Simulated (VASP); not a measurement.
Input of a VASP 6.6.1 run:

Contents of INCAR:

```
  PREC = Accurate
  ENCUT = 1330
  EDIFF = 1E-6
  ISMEAR = -1
  SIGMA = 0.05
  LREAL = False
  LASPH = True
  NELM = 120
  ALGO = Normal
  ISIF = 2
  LWAVE = False
  LCHARG = False
  GGA = PS
  NBANDS = 33
  GGA_COMPAT = False
```

File KPOINTS:

```
Automatic mesh
0
Gamma
  5 5 7
```

The input POSCAR:

```
MoN2
1.0
    4.2876318073      0.0000000000      0.0000000000
    0.0000000000      4.2876318073      0.0000000000
    0.0000000000      0.0000000000      2.7290029633
Mo N
2 4
Direct
    0.5000000000      0.5000000000      0.0000000000
    0.0000000000      0.0000000000      0.0000000000
    0.8874284768      0.3874284768      0.5000000000
    0.1125715232      0.6125715232      0.5000000000
    0.3874284768      0.1125715232      0.5000000000
    0.6125715232      0.8874284768      0.5000000000
```

Potentials or basis: VASP PAW PBE potentials, release 64 (Mo_sv, N_h).

Command:

```sh
$ cat potpaw_PBE.64/Mo_sv/POTCAR potpaw_PBE.64/N_h/POTCAR > POTCAR
$ mpirun -np 1 vasp_std > vasp.out
```

(1) What does it give for the pressure?

(2) Predict the largest force.

Answers

(1) 0.5 GPa.

(2) 0.040 eV/Å.

Caveat: the PAW data sets were made with another functional, which shifts forces and pressure a little.

Run time: the PBEsol single point behind this (6 atoms in its input) took 71 s on one MPI rank of Intel Xeon 6975P-C (Granite Rapids). The host was shared with other jobs.
